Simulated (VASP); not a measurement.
Wanted: the native input for a VASP 6.6.1 run.

```
Task                   : single point
Functional             : PBE
Potentials or basis    : VASP PAW PBE potentials, release 64 (Sn_d, O)
Cutoff                 : 600 eV
k mesh                 : 3 × 3 × 2
Occupations            : fermi-dirac, width 0.01 eV
Spin                   : no spin polarisation
Dipole correction      : no
Further INCAR settings : ALGO = Normal; EDIFF = 1e-06; NBANDS = 64; ISYM = 0
```

The structure of SnO2 lies in POSCAR:

```
SnO2
1.0
    0.0000000008      4.8274600325      3.2379533421
    4.8274600325      0.0000000008      3.2379533421
    4.8274600317      4.8274600317     -0.0000000025
Sn O
4 8
Direct
    0.2500000000      0.2500000000      0.2500000000
    0.7500000000      0.7500000000      0.7500000000
    0.0000000000      0.0000000000      0.0000000000
    0.5000000000      0.5000000000      0.5000000000
    0.0565971000      0.4434029000      0.7500000000
    0.5565971000      0.9434029000      0.2500000000
    0.4434029000      0.0565971000      0.7500000000
    0.9434029000      0.5565971000      0.2500000000
    0.0000000000      0.0000000000      0.3065971000
    0.5000000000      0.5000000000      0.8065971000
    0.0000000000      0.0000000000      0.6934029000
    0.5000000000      0.5000000000      0.1934029000
```

These files were run (other wordings do the same):

INCAR

```
SYSTEM = SnO2
PREC = Accurate
ENCUT = 600
EDIFF = 1E-6
ISMEAR = -1
SIGMA = 0.01
LREAL = .FALSE.
LASPH = .TRUE.
NELM = 120
ALGO = Normal
ISIF = 2
LWAVE = .FALSE.
LCHARG = .FALSE.
GGA = PE
ISYM = 0
NBANDS = 64
GGA_COMPAT = .FALSE.
```

KPOINTS

```
regular mesh
0
G
  3 3 2
  0 0 0
```

Potentials or basis: VASP PAW PBE potentials, release 64 (Sn_d, O).

Command:

```bash
$ cat potpaw_PBE.64/Sn_d/POTCAR potpaw_PBE.64/O/POTCAR > POTCAR
$ mpirun -np 1 vasp_std > vasp.out
```

It gave:

```
Pressure               : 0.3 GPa
Largest force          : 0.016 eV/Å
Band gap on the k mesh : 0.67 eV
```

Caveat: the k points lie up to 0.49 Å⁻¹ apart; semilocal functionals underestimate gaps, and a narrow one can read as zero; spin-orbit coupling is left out, which moves the levels of the heavy elements.

Run time: 2 min on 1 thread of Intel Xeon 8481C, on a shared host, peak memory 0.37 GiB.
